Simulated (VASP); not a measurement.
# SiC (F-43m) in VASP: single point with r2SCAN

Aim: the single point of SiC with r2SCAN.

Everything below comes from runs of VASP 6.6.1. Logs are shortened: lines on timing, memory, paths and dates and some standing lists are left out, and cuts for length are marked.

## (1) The cell of the first run

The structure is cubic, space group F-43m (No. 216). Conventional cell: a = 4.356 Å, b = 4.356 Å, c = 4.356 Å, α = 90.00°, β = 90.00°, γ = 90.00°. Si (site symmetry -43m) has 4 C at 1.89 Å within 2.5 Å. Within 2.5 Å of C (site symmetry -43m) lie 4 Si at 1.89 Å.

## (2) Single point, r2SCAN

POSCAR

```
SiC
1.0
    0.0000000000      2.1781794449      2.1781794449
    2.1781794449      0.0000000000      2.1781794449
    2.1781794449      2.1781794449      0.0000000000
Si C
1 1
Direct
    0.7500000000      0.7500000000      0.7500000000
    0.0000000000      0.0000000000      0.0000000000
```

INCAR.step1

```
PREC = Accurate ; ENCUT = 660
ISMEAR = 0 ; SIGMA = 0.02
LREAL = F ; LASPH = T
NELM = 120 ; NBANDS = 11
GGA = PE ; ALGO = Normal
EDIFF = 1E-5 ; LWAVE = T
LCHARG = F ; GGA_COMPAT = F
```

INCAR.step2

```
PREC = Accurate ; ENCUT = 660
EDIFF = 1E-6 ; ISMEAR = 0
SIGMA = 0.02 ; LREAL = F
LASPH = T ; NELM = 120
ALGO = Normal ; ISIF = 2
LWAVE = F ; LCHARG = T
METAGGA = R2SCAN ; LMIXTAU = T
LELF = T ; LVHAR = T
NBANDS = 11 ; ISTART = 1
GGA_COMPAT = F
```

KPOINTS

```
Automatic mesh
0
Gamma
  8 8 8
```

Potentials or basis: VASP PAW PBE potentials, release 64 (Si, C).

The run is started by

```bash
cat potpaw_PBE.64/Si/POTCAR potpaw_PBE.64/C/POTCAR > POTCAR
cp INCAR.step1 INCAR
mpirun -np 1 vasp_std > vasp.out
cp INCAR.step2 INCAR
mpirun -np 1 vasp_std > vasp.out
```

OUTCAR:

```text
PREC = Accurate
   ENCUT = 660
   EDIFF = 1E-6
   ISMEAR = 0
   LREAL = F
   LASPH = T
   NELM = 120
   ISIF = 2
   METAGGA = R2SCAN
   ISTART = 1

 ion  position               nearest neighbor table
   1  0.750  0.750  0.750-   2 1.89   2 1.89   2 1.89   2 1.89
   2  0.000  0.000  0.000-   1 1.89   1 1.89   1 1.89   1 1.89

  LATTYP: Found a face centered cubic cell.
 ALAT       =     4.3563588898

  Lattice vectors:

 A1 = (   0.0000000000,   2.1781794449,   2.1781794449)
 A2 = (   2.1781794449,   0.0000000000,   2.1781794449)
 A3 = (   2.1781794449,   2.1781794449,   0.0000000000)

Analysis of symmetry for initial positions (statically):
=====================================================================
 Subroutine PRICEL returns:
 Original cell was already a primitive cell.

 Routine SETGRP: Setting up the symmetry group for a
 face centered cubic supercell.

 Subroutine GETGRP returns: Found 24 space group operations
 (whereof 24 operations were pure point group operations)
 out of a pool of 48 trial point group operations.

The static configuration has the point symmetry T_d .

Analysis of symmetry for dynamics (positions and initial velocities):
=====================================================================
 Subroutine PRICEL returns:
 Original cell was already a primitive cell.

 Routine SETGRP: Setting up the symmetry group for a
 face centered cubic supercell.

 Subroutine GETGRP returns: Found 24 space group operations
 (whereof 24 operations were pure point group operations)
 out of a pool of 48 trial point group operations.

The dynamic configuration has the point symmetry T_d .

 Subroutine INISYM returns: Found 24 space group operations
 (whereof 24 operations are pure point group operations),
 and found     1 'primitive' translations

----------------------------------------------------------------------------------------

                                     Primitive cell

  volume of cell :      20.6686

  direct lattice vectors                    reciprocal lattice vectors
     0.000000000  2.178179445  2.178179445    -0.229549499  0.229549499  0.229549499
     2.178179445  0.000000000  2.178179445     0.229549499 -0.229549499  0.229549499
     2.178179445  2.178179445  0.000000000     0.229549499  0.229549499 -0.229549499

  length of vectors
     3.080410912  3.080410912  3.080410912     0.397591395  0.397591395  0.397591395

  position of ions in fractional coordinates (direct lattice)
     0.750000000  0.750000000  0.750000000
     0.000000000  0.000000000  0.000000000

[... 86 lines left out ...]
   PSTRESS=    0.0 pullay stress
   NELECT =       8.0000    total number of electrons
   NUPDOWN=      -1.0000    fix difference up-down
   EMIN   =  10.00;   EMAX   =-10.00  energy-range for DOS
   EFERMI =   0.00;   METHOD = LEGACY
   ISMEAR =     0;   SIGMA  =   0.02  broadening in eV -4-tet -1-fermi 0-gaus
   EFERMI_NEDOS =   21; number of points for ismear=-14 and -15
   IALGO  =     38    algorithm
   IMIX   =      4    mixing-type and parameters
     AMIX     =   0.40;   BMIX     =  1.00
     AMIX_MAG =   1.60;   BMIX_MAG =  1.00
  volume/ion in A,a.u.               =      10.33        69.74
  Fermi-wavevector in a.u.,A,eV,Ry     =   1.193075  2.254585 19.366921  1.423429
  Thomas-Fermi vector in A             =   2.329098
   LORBIT       =      0    0 simple, 1 ext, 2 COOP (PROOUT), +10 PAW based schemes
   METAGGA = R2SCAN    functional components
   LHFCALC =     F    Hartree Fock is set to
   AEXX    =    0.0000 exact exchange contribution
   IVDW    =     0    specifies the selected vdW correction
   LEPSILON=     F    determine dielectric tensor
   LRPA    =     F    only Hartree local field effects (RPA)
 non-spin polarized calculation
 Gauss-broadening in eV      SIGMA  =   0.02
  energy-cutoff  :      660.00
  volume of cell :       20.67
 maximum number of plane-waves:       821
 NGX is ok and might be reduce to    28

 number of electron       8.0000000 magnetization

 Free energy of the ion-electron system (eV)
  ---------------------------------------------------
  ext. energy  EPLUGINS =         0.00000000
  ---------------------------------------------------
  free energy    TOTEN  =       -19.33059581 eV

  energy without entropy =      -19.33059581  energy(sigma->0) =      -19.33059581

 E-fermi :   8.1002     XC(G=0): -11.9389

 val. band max:        7.9935909230   @ k =   0.0000   0.0000   0.0000
 cond. band min:       9.7193305875   @ k =   0.5000   0.5000   0.0000
 fundamental gap:      1.7257396644
 Fermi energy:         8.1001646312

 k-point     1 :       0.0000    0.0000    0.0000
  band No.  band energies     occupation
      1      -8.1938      2.00000
      2       7.9936      2.00000
      3       7.9936      2.00000
      4       7.9936      2.00000
      5      14.8426      0.00000
      6      15.8528      0.00000
      7      15.8528      0.00000
      8      15.8528      0.00000
      9      23.2107      0.00000
     10      23.2107      0.00000
     11      25.7761      0.00000
[... 309 lines left out ...]
 k-point    24 :      -0.3750    0.2500    0.1250
  band No.  band energies     occupation
      1      -3.9044      2.00000
      2      -0.0945      2.00000
      3       4.1438      2.00000
      4       5.6478      2.00000
      5      13.7762      0.00000
      6      15.8638      0.00000
      7      18.9064      0.00000
      8      19.8592      0.00000
      9      22.3454      0.00000
     10      25.2606      0.00000
     11      28.5493      0.00000

 [... further k-points ...]

------------------------ aborting loop because EDIFF is reached ----------------------------------------

  FORCE on cell =-STRESS in cart. coord.  units (eV):
  Direction    XX          YY          ZZ          XY          YZ          ZX
  --------------------------------------------------------------------------------------
  -------------------------------------------------------------------------------------
  Total       -0.0504863     -0.0504863     -0.0504863      0.0000000      0.0000000      0.0000000
  in kB       -3.9135705     -3.9135705     -3.9135705      0.0000000      0.0000000      0.0000000
  external PRESSURE =      -3.9135705 kB  Pullay stress =       0.0000000 kB

 VOLUME and BASIS-vectors are now :
 -----------------------------------------------------------------------------
  energy-cutoff  :      660.00
  volume of cell :       20.67
      direct lattice vectors                 reciprocal lattice vectors
     0.000000000  2.178179445  2.178179445    -0.229549499  0.229549499  0.229549499
     2.178179445  0.000000000  2.178179445     0.229549499 -0.229549499  0.229549499
     2.178179445  2.178179445  0.000000000     0.229549499  0.229549499 -0.229549499

 POSITION                                       TOTAL-FORCE (eV/Angst)
 -----------------------------------------------------------------------------------
      3.26727      3.26727      3.26727         0.000000      0.000000      0.000000
      0.00000      0.00000      0.00000        -0.000000     -0.000000     -0.000000
 -----------------------------------------------------------------------------------
    total drift:                               -0.000000     -0.000000     -0.000000

  FREE ENERGIE OF THE ION-ELECTRON SYSTEM (eV)
  ---------------------------------------------------
  free  energy   TOTEN  =       -19.3305958096 eV

  energy  without entropy=      -19.3305958096  energy(sigma->0) =      -19.33059581
```

OSZICAR.step1:

```text
N       E                     dE             d eps       ncg     rms          rms(c)
DAV:   1     0.431096823239E+01    0.43110E+01   -0.43665E+03   638   0.784E+02
DAV:   2    -0.162860187801E+02   -0.20597E+02   -0.19455E+02   847   0.113E+02
DAV:   3    -0.169148128296E+02   -0.62879E+00   -0.62751E+00   785   0.157E+01
DAV:   4    -0.169174121205E+02   -0.25993E-02   -0.25991E-02   741   0.126E+00
DAV:   5    -0.169174229370E+02   -0.10816E-04   -0.10816E-04   764   0.787E-02    0.881E+00
DAV:   6    -0.151176539120E+02    0.17998E+01   -0.64867E+00   707   0.114E+01    0.390E+00
DAV:   7    -0.150670587144E+02    0.50595E-01   -0.38266E-01   764   0.354E+00    0.178E+00
DAV:   8    -0.150592354211E+02    0.78233E-02   -0.20160E-02   716   0.954E-01    0.171E-01
DAV:   9    -0.150593525203E+02   -0.11710E-03   -0.15897E-03   802   0.229E-01    0.112E-01
DAV:  10    -0.150594629642E+02   -0.11044E-03   -0.23543E-04   719   0.936E-02    0.260E-02
DAV:  11    -0.150594651965E+02   -0.22323E-05   -0.41944E-05   752   0.337E-02
   1 F= -.15059465E+02 E0= -.15059465E+02  d E =-.169733E-28
```

Run time: 35 s. Hardware: 1 thread of Intel Xeon 8481C, shared host; peak memory 0.16 GiB.

What came out:

| Property | Result |
| --- | --- |
| Free energy | -19.3306 eV |
| Pressure | -0.4 GPa |
| Band gap on the k mesh | 1.73 eV (least direct gap 5.06 eV) |

Caveat: the PAW data sets were made with another functional, which shifts forces and pressure a little.
